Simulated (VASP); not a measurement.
Here is a VASP 6.6.1 calculation.

Contents of INCAR:

```
SYSTEM = Si15SnC15
ALGO = Normal
EDIFF = 1E-6
ENCUT = 520
GGA = PE
GGA_COMPAT = .False.
ISIF = 2
ISMEAR = -1
LASPH = .True.
LCHARG = .True.
LELF = .True.
LREAL = Auto
LVHAR = .True.
LWAVE = .False.
NBANDS = 88
NELECT = 132.0
NELM = 120
PREC = Accurate
SIGMA = 0.01
```

KPOINTS

```
k-points
0
Gamma
  1 1 1
  0 0 0
```

The input POSCAR:

```
Si15SnC15
1.0
    6.1879230300      0.0000000600      0.0000000000
   -3.0939615600      5.3588985100      0.0000000000
    0.0000000000      0.0000000000     10.1287833600
Si Sn C
15 1 15
Direct
    0.3298981738      0.1682459518      0.9400696670
    0.0003901523     -0.0051066464      0.7196491169
   -0.0080852068     -0.0013706174      0.1821781486
    0.3310565354      0.6662585555      0.9396760363
    0.1673342059      0.8166601741      0.4323832236
    0.0066487224      0.4949582446      0.6953500484
   -0.0053274290      0.4950909213      0.1858542071
    0.8255497313      0.1614975445      0.9417132010
    0.6881182013      0.3584790709      0.4363687960
    0.4963150840     -0.0027645662      0.6886887351
    0.4884413069      0.0080968077      0.1858194546
    0.8343898814      0.6621851381      0.9449450798
    0.6383265906      0.8506414057      0.4211494953
    0.5218723544      0.5179592343      0.6984430162
    0.4963045517      0.5017387370      0.1833736525
    0.1833818627      0.2982935740      0.4453653356
    0.3363242702      0.1744778294      0.7449556113
    0.1652472525      0.3287207225      0.2304645007
   -0.0056154062     -0.0043887750     -0.0029070619
    0.3383754176      0.6674459263      0.7493631496
    0.1520046455      0.8272168213      0.2484256905
    0.0050773247      0.4984208965      0.5097808707
   -0.0018991317      0.4938317072     -0.0007003803
    0.8278211077      0.1564183290      0.7484647199
    0.6643677065      0.3410049578      0.2496249461
    0.4918377785      0.0171981183      0.4978961264
    0.4913198838      0.0012041599     -0.0018353636
    0.8489045061      0.6654428970      0.7607802167
    0.6549965978      0.8421198782      0.2406884335
    0.6403206070      0.6106215588      0.5143857673
    0.5004038042      0.5012571081     -0.0036401213
```

Potentials or basis: VASP PAW PBE potentials, release 64 (Si, Sn_d, C).

Command:

```console
$ cat potpaw_PBE.64/Si/POTCAR potpaw_PBE.64/Sn_d/POTCAR potpaw_PBE.64/C/POTCAR > POTCAR
$ mpirun -np 1 vasp_gam > vasp.out
```

(1) Estimate the largest force.

## Answers

(1) 3.290 eV/Å.

Caveat: the k points lie up to 1.17 Å⁻¹ apart; the cell carries a net charge on a neutralising background, which shifts energy and pressure.

Cost: the PBE single point behind this (31 atoms in its input) took 1.8 min on one MPI rank of Intel Xeon 8259CL. The host was shared with other jobs.
